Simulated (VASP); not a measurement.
# Al2O3 (R3m) in VASP: single point with LDA

Aim: the single point of Al2O3 with LDA.

Everything below comes from runs of VASP 6.6.1. Logs are shortened: lines on timing, memory, paths and dates and some standing lists are left out, and cuts for length are marked.

## Step 1: The cell of the first run

It takes space group R3m (No. 160, trigonal). The conventional cell has a = 3.002 Å, b = 3.002 Å, c = 17.300 Å, α = 90.00°, β = 90.00°, γ = 120.00°. Al (site symmetry 3m) has 6 O at 1.96 to 1.98 Å within 2.6 Å. Al (site symmetry 3m) has 5 O at 1.73 to 1.96 Å within 2.3 Å. Within 2.3 Å of O (site symmetry 3m) lie 3 Al at 1.73 Å. O (site symmetry 3m) has 4 Al at 1.92 to 1.98 Å and 6 O at 2.56 to 2.61 Å within 2.7 Å. Within 2.6 Å of O (site symmetry 3m) lie 4 Al at 1.96 Å and 6 O at 2.56 to 2.60 Å.

## Step 2: Single point, LDA

Input file POSCAR:

```
Al2O3
1.0
    1.5008430000      0.8665120000      5.7667140000
   -1.5008430000      0.8665120000      5.7667140000
    0.0000000000     -1.7330250000      5.7667140000
Al O
2 3
Direct
    0.8070610000      0.8070610000      0.8070610000
    0.3067400000      0.3067400000      0.3067400000
    0.9718270000      0.9718270000      0.9718270000
    0.4178760000      0.4178760000      0.4178760000
    0.1934950000      0.1934950000      0.1934950000
```

Input file INCAR.step1:

```
ALGO     = Normal         # electronic algorithm
EDIFF    = 1E-6           # SCF threshold, eV
ENCUT    = 520            # plane-wave cutoff, eV
GGA_COMPAT= False        
ISIF     = 2              # what is computed and relaxed
ISMEAR   = 0              # smearing method
LASPH    = True           # aspherical terms in the spheres
LCHARG   = True           # write CHGCAR
LORBIT   = 11             # projections on sites
LREAL    = False          # projectors in reciprocal space
LWAVE    = False          # write WAVECAR
NBANDS   = 20             # bands
NEDOS    = 2001           # points of the DOS
NELM     = 120            # most SCF steps
PREC     = Accurate       # precision mode
SIGMA    = 0.01           # smearing width, eV
```

Input file KPOINTS.step1:

```
k-points
0
Gamma
  8 8 8
```

Input file INCAR.step2:

```
ALGO     = Normal         # electronic algorithm
EDIFF    = 1E-6           # SCF threshold, eV
ENCUT    = 520            # plane-wave cutoff, eV
GGA_COMPAT= False        
ICHARG   = 11             # starting density
ISIF     = 2              # what is computed and relaxed
ISMEAR   = -5             # smearing method
LASPH    = True           # aspherical terms in the spheres
LCHARG   = False          # write CHGCAR
LORBIT   = 10             # projections on sites
LREAL    = False          # projectors in reciprocal space
LWAVE    = False          # write WAVECAR
NEDOS    = 1001           # points of the DOS
NELM     = 120            # most SCF steps
PREC     = Accurate       # precision mode
SIGMA    = 0.01           # smearing width, eV
```

Input file KPOINTS.step2:

```
k-points
0
Gamma
  12 12 12
```

Potentials or basis: VASP PAW LDA potentials, release 64 (Al, O).

On the command line:

```sh
$ cat potpaw_LDA.64/Al/POTCAR potpaw_LDA.64/O/POTCAR > POTCAR
$ cp INCAR.step1 INCAR
$ cp KPOINTS.step1 KPOINTS
$ mpirun -np 1 vasp_std > vasp.out
$ cp INCAR.step2 INCAR
$ cp KPOINTS.step2 KPOINTS
$ mpirun -np 1 vasp_std > vasp.out
```

OUTCAR:

```text
EDIFF = 1E-6
   ENCUT = 520
   ICHARG = 11
   ISIF = 2
   ISMEAR = -5
   LASPH = True
   LORBIT = 10
   LREAL = False
   NELM = 120
   PREC = Accurate

 ion  position               nearest neighbor table
   1  0.807  0.807  0.807-   5 1.96   5 1.96   5 1.96   4 1.98   4 1.98   4 1.98   2 3.36   2 3.36
                             2 3.36
   2  0.307  0.307  0.307-   3 1.73   3 1.73   3 1.73   4 1.92   5 1.96   1 3.36   1 3.36   1 3.36

   3  0.972  0.972  0.972-   2 1.73   2 1.73   2 1.73
   4  0.418  0.418  0.418-   2 1.92   1 1.98   1 1.98   1 1.98
   5  0.193  0.193  0.193-   2 1.96   1 1.96   1 1.96   1 1.96

  LATTYP: Found a trigonal (rhomboedric) cell.
 ALAT       =     6.0214917682
 COS(alpha) =     0.8757511207

  Lattice vectors:

 A1 = (   1.5008430000,   0.8665120000,   5.7667140000)
 A2 = (  -1.5008430000,   0.8665120000,   5.7667140000)
 A3 = (   0.0000000000,  -1.7330250000,   5.7667140000)

Analysis of symmetry for initial positions (statically):
=====================================================================
 Subroutine PRICEL returns:
 Original cell was already a primitive cell.

 Routine SETGRP: Setting up the symmetry group for a
 trigonal (rhombohedral) supercell.

 Subroutine GETGRP returns: Found  6 space group operations
 (whereof  6 operations were pure point group operations)
 out of a pool of 12 trial point group operations.

The static configuration has the point symmetry C_3v.

Analysis of symmetry for dynamics (positions and initial velocities):
=====================================================================
 Subroutine PRICEL returns:
 Original cell was already a primitive cell.

 Routine SETGRP: Setting up the symmetry group for a
 trigonal (rhombohedral) supercell.

 Subroutine GETGRP returns: Found  6 space group operations
 (whereof  6 operations were pure point group operations)
 out of a pool of 12 trial point group operations.

The dynamic configuration has the point symmetry C_3v.

 Subroutine INISYM returns: Found  6 space group operations
 (whereof  6 operations are pure point group operations),
 and found     1 'primitive' translations

----------------------------------------------------------------------------------------

                                     Primitive cell

  volume of cell :      44.9976

  direct lattice vectors                    reciprocal lattice vectors
     1.500843000  0.866512000  5.766714000     0.333146105  0.192341944  0.057803005
    -1.500843000  0.866512000  5.766714000    -0.333146105  0.192341944  0.057803005
     0.000000000 -1.733025000  5.766714000     0.000000000 -0.384683888  0.057802972

  length of vectors
     6.021491768  6.021491768  6.021492008     0.389002491  0.389002491  0.389002413

  position of ions in fractional coordinates (direct lattice)
     0.807061000  0.807061000  0.807061000
     0.306740000  0.306740000  0.306740000
     0.971827000  0.971827000  0.971827000
     0.417876000  0.417876000  0.417876000
     0.193495000  0.193495000  0.193495000

  ion indices of the primitive-cell ions
   primitive index   ion index
                 1           1
                 2           2
                 3           3
                 4           4
                 5           5

----------------------------------------------------------------------------------------

 KPOINTS: k-points

Automatic generation of k-mesh.
 Grid dimensions read from file:
 generate k-points for:   12   12   12

 Generating k-lattice:

  Cartesian coordinates                     Fractional coordinates (reciprocal lattice)
     0.027762175  0.016028495  0.004816917     0.083333333  0.000000000  0.000000000
    -0.027762175  0.016028495  0.004816917     0.000000000  0.083333333  0.000000000
     0.000000000 -0.032056991  0.004816914     0.000000000  0.000000000  0.083333333

  Length of vectors
     0.032416874  0.032416874  0.032416868

  Shift w.r.t. Gamma in fractional coordinates (k-lattice)
     0.000000000  0.000000000  0.000000000

 TETIRR: Found    864 inequivalent tetrahedra from    10368

 Subroutine IBZKPT returns following result:
 ===========================================

 Found    189 irreducible k-points:

 Following reciprocal coordinates:
            Coordinates               Weight
  0.000000  0.000000  0.000000      1.000000
  0.083333  0.000000 -0.000000      6.000000
  0.166667  0.000000 -0.000000      6.000000
  0.250000 -0.000000 -0.000000      6.000000
  0.333333  0.000000 -0.000000      6.000000
  0.416667 -0.000000 -0.000000      6.000000
[... 16 lines left out ...]
  0.500000  0.166667 -0.000000     12.000000
 -0.416667  0.166667  0.000000     12.000000
 [... further k-points ...]
   k-points           NKPTS =    189   k-points in BZ     NKDIM =    189   number of bands    NBANDS=     16
   number of dos      NEDOS =   1001   number of ions     NIONS =      5
   total plane-waves  NPLWV = 110592
   dimension x,y,z NGX =    48 NGY =   48 NGZ =   48
   dimension x,y,z NGXF=    96 NGYF=   96 NGZF=   96
   ions per type =               2   3
   NGX,Y,Z   is equivalent  to a cutoff of  13.25, 13.25, 13.25 a.u.
   NGXF,Y,Z  is equivalent  to a cutoff of  26.50, 26.50, 26.50 a.u.
 SYSTEM =  unknown system
   PREC   = accura    normal or accurate (medium, high low for compatibility)
   ISTART =      0    job   : 0-new  1-cont  2-samecut
   ICHARG =     11    charge: 1-file 2-atom 10-const
   ISPIN  =      1    spin polarized calculation?
   LNONCOLLINEAR =      F non collinear calculations
   LSORBIT =      F    spin-orbit coupling
   LASPH  =      T    aspherical Exc in radial PAW
   ENCUT  =  520.0 eV  38.22 Ry    6.18 a.u.  11.20 11.20 11.20*2*pi/ulx,y,z
   NELM   =    120;   NELMIN=  2; NELMDL=  0     # of ELM steps
   EDIFF  = 0.1E-05   stopping-criterion for ELM
   LREAL  =      F    real-space projection
   EDIFFG = 0.1E-04   stopping-criterion for IOM
   NSW    =      0    number of steps for IOM
   IBRION =     -1    ionic relax: 0-MD 1-quasi-New 2-CG
   NFREE  =      0    steps in history (QN), initial steepest desc. (CG)
   ISIF   =      2    stress and relaxation
   ISYM   =      2    0-nonsym 1-usesym 2-fastsym
   POTIM  = 0.5000    time-step for ionic-motion
   TEBEG  =    0.0;   TEEND  =   0.0 temperature during run
   PSTRESS=    0.0 pullay stress
   NELECT =      24.0000    total number of electrons
   NUPDOWN=      -1.0000    fix difference up-down
   EMIN   =  10.00;   EMAX   =-10.00  energy-range for DOS
   EFERMI =   0.00;   METHOD = LEGACY
   ISMEAR =    -5;   SIGMA  =   0.01  broadening in eV -4-tet -1-fermi 0-gaus
   EFERMI_NEDOS =   21; number of points for ismear=-14 and -15
   IALGO  =     38    algorithm
   IMIX   =      4    mixing-type and parameters
     AMIX     =   0.40;   BMIX     =  1.00
     AMIX_MAG =   1.60;   BMIX_MAG =  1.00
  volume/ion in A,a.u.               =       9.00        60.73
  Fermi-wavevector in a.u.,A,eV,Ry     =   1.327645  2.508886 23.982196  1.762642
  Thomas-Fermi vector in A             =   2.456942
   LORBIT       =     10    0 simple, 1 ext, 2 COOP (PROOUT), +10 PAW based schemes
   GGA     = CA    functional components
   LHFCALC =     F    Hartree Fock is set to
   AEXX    =    0.0000 exact exchange contribution
   IVDW    =     0    specifies the selected vdW correction
   LEPSILON=     F    determine dielectric tensor
   LRPA    =     F    only Hartree local field effects (RPA)
 non-spin polarized calculation
 Fermi weights with tetrahedron method with Bloechl corrections
  energy-cutoff  :      520.00
  volume of cell :       45.00
 maximum number of plane-waves:      1236
 NGX is ok and might be reduce to    48

 number of electron      24.0000000 magnetization

 Free energy of the ion-electron system (eV)
  ---------------------------------------------------
  ext. energy  EPLUGINS =         0.00000000
  ---------------------------------------------------
  free energy    TOTEN  =       -40.95962478 eV

  energy without entropy =      -40.95962478  energy(sigma->0) =      -40.95962478

 E-fermi :   6.0392     XC(G=0): -11.8385

 val. band max:        6.0273648149   @ k =   0.0000   0.0000   0.0000
 cond. band min:      10.2472321323   @ k =   0.0000   0.0000   0.0000
 fundamental gap:      4.2198673174
 Fermi energy:         6.0391583138

 k-point     1 :       0.0000    0.0000    0.0000
  band No.  band energies     occupation
      1     -13.5909      2.00000
      2     -11.7844      2.00000
      3     -10.6140      2.00000
      4       0.9600      2.00000
      5       1.5147      2.00000
      6       2.1186      2.00000
[... 8 lines left out ...]
     15      13.7097      0.00000
     16      18.2442      0.00000

 k-point     2 :       0.0833    0.0000   -0.0000
  band No.  band energies     occupation
      1     -13.5158      2.00000
      2     -11.7430      2.00000
      3     -10.5819      2.00000
      4       0.7618      2.00000
      5       1.4648      2.00000
      6       2.0728      2.00000
[... 8 lines left out ...]
     15      13.8994      0.00000
     16      17.9683      0.00000

 k-point     3 :       0.1667    0.0000   -0.0000
  band No.  band energies     occupation
      1     -13.3010      2.00000
      2     -11.6251      2.00000
      3     -10.5004      2.00000
      4       0.2857      2.00000
      5       1.2441      2.00000
      6       1.9517      2.00000
[... 8 lines left out ...]
     15      14.5292      0.00000
     16      17.4344      0.00000

 k-point     4 :       0.2500   -0.0000   -0.0000
  band No.  band energies     occupation
      1     -12.9791      2.00000
      2     -11.4493      2.00000
      3     -10.4111      2.00000
      4      -0.3228      2.00000
      5       0.8934      2.00000
      6       1.7950      2.00000
[... 8 lines left out ...]
     15      15.1761      0.00000
     16      17.1056      0.00000
[... 324 lines left out ...]
 k-point    22 :       0.4167    0.1667   -0.0000
  band No.  band energies     occupation
      1     -12.4594      2.00000
      2     -11.2065      2.00000
      3     -10.3344      2.00000
      4      -0.7580      2.00000
      5       0.4319      2.00000
      6       0.9031      2.00000
[... 8 lines left out ...]
     15      16.0735      0.00000
     16      16.8206      0.00000

 k-point    23 :       0.5000    0.1667   -0.0000
  band No.  band energies     occupation
      1     -12.1989      2.00000
      2     -10.9875      2.00000
      3     -10.4064      2.00000
      4      -1.0793      2.00000
      5       0.1906      2.00000
      6       0.9967      2.00000
[... 8 lines left out ...]
     15      16.2994      0.00000
     16      16.7275      0.00000

 k-point    24 :      -0.4167    0.1667    0.0000
  band No.  band energies     occupation
      1     -12.0997      2.00000
      2     -10.8751      2.00000
      3     -10.4621      2.00000
      4      -1.2124      2.00000
      5       0.0946      2.00000
      6       0.7468      2.00000
[... 8 lines left out ...]
     15      16.1762      0.00000
     16      16.8966      0.00000

 [... further k-points ...]

------------------------ aborting loop because EDIFF is reached ----------------------------------------

  FORCE on cell =-STRESS in cart. coord.  units (eV):
  Direction    XX          YY          ZZ          XY          YZ          ZX
  --------------------------------------------------------------------------------------
  -------------------------------------------------------------------------------------
  Total       -0.7187461     -0.7187465     -1.1041283     -0.0000000      0.0000001      0.0000000
  in kB      -25.5915408    -25.5915540    -39.3133854     -0.0000000      0.0000023      0.0000000
  external PRESSURE =     -30.1654934 kB  Pullay stress =       0.0000000 kB

 VOLUME and BASIS-vectors are now :
 -----------------------------------------------------------------------------
  energy-cutoff  :      520.00
  volume of cell :       45.00
      direct lattice vectors                 reciprocal lattice vectors
     1.500843000  0.866512000  5.766714000     0.333146105  0.192341944  0.057803005
    -1.500843000  0.866512000  5.766714000    -0.333146105  0.192341944  0.057803005
     0.000000000 -1.733025000  5.766714000     0.000000000 -0.384683888  0.057802972

 POSITION                                       TOTAL-FORCE (eV/Angst)
 -----------------------------------------------------------------------------------
      0.00000     -0.00000     13.96227         0.000000      0.000000     -0.020015
      0.00000     -0.00000      5.30665         0.000000     -0.000000      0.002421
      0.00000     -0.00000     16.81275         0.000000      0.000000     -0.001712
      0.00000     -0.00000      7.22931         0.000000     -0.000000      0.013229
      0.00000     -0.00000      3.34749         0.000000     -0.000000      0.006078
 -----------------------------------------------------------------------------------
    total drift:                               -0.000000      0.000029     -0.000078

  FREE ENERGIE OF THE ION-ELECTRON SYSTEM (eV)
  ---------------------------------------------------
  free  energy   TOTEN  =       -40.9596247769 eV

  energy  without entropy=      -40.9596247769  energy(sigma->0) =      -40.95962478

 total charge

# of ion       s       p       d       tot
------------------------------------------
    1        0.304   0.363   0.000   0.668
    2        0.349   0.476   0.000   0.826
    3        1.545   3.709   0.000   5.254
    4        1.537   3.564   0.000   5.101
    5        1.537   3.574   0.000   5.111
--------------------------------------------------
tot          5.273  11.686   0.000  16.959
```

Wall time 5.2 min (1 thread of Intel Xeon 8481C, shared host); peak memory 0.3 GiB.

What came out:

| Property | Result |
| --- | --- |
| Valence electrons inside the program's atomic spheres | Al 0.67, 0.83; O 5.25, 5.10, 5.11 |

Levels at points of the mesh, in eV from the valence-band top:
```csv
k point,band 8,band 9,band 10,band 11,band 12,band 13,band 14,band 15,band 16
"(0.00, 0.00, 0.00)",-1.93,-1.93,-1.04,-1.04,0.00,4.22,7.50,7.68,12.22
"(0.50, 0.00, 0.00)",-3.04,-2.95,-2.39,-1.16,-0.90,6.71,7.91,9.41,11.35
"(0.50, 0.50, 0.00)",-2.68,-2.60,-2.41,-1.45,-1.21,6.52,7.98,8.99,11.64
"(0.50, 0.50, 0.50)",-1.86,-1.86,-1.80,-1.10,-1.10,5.67,6.37,7.45,12.15
```
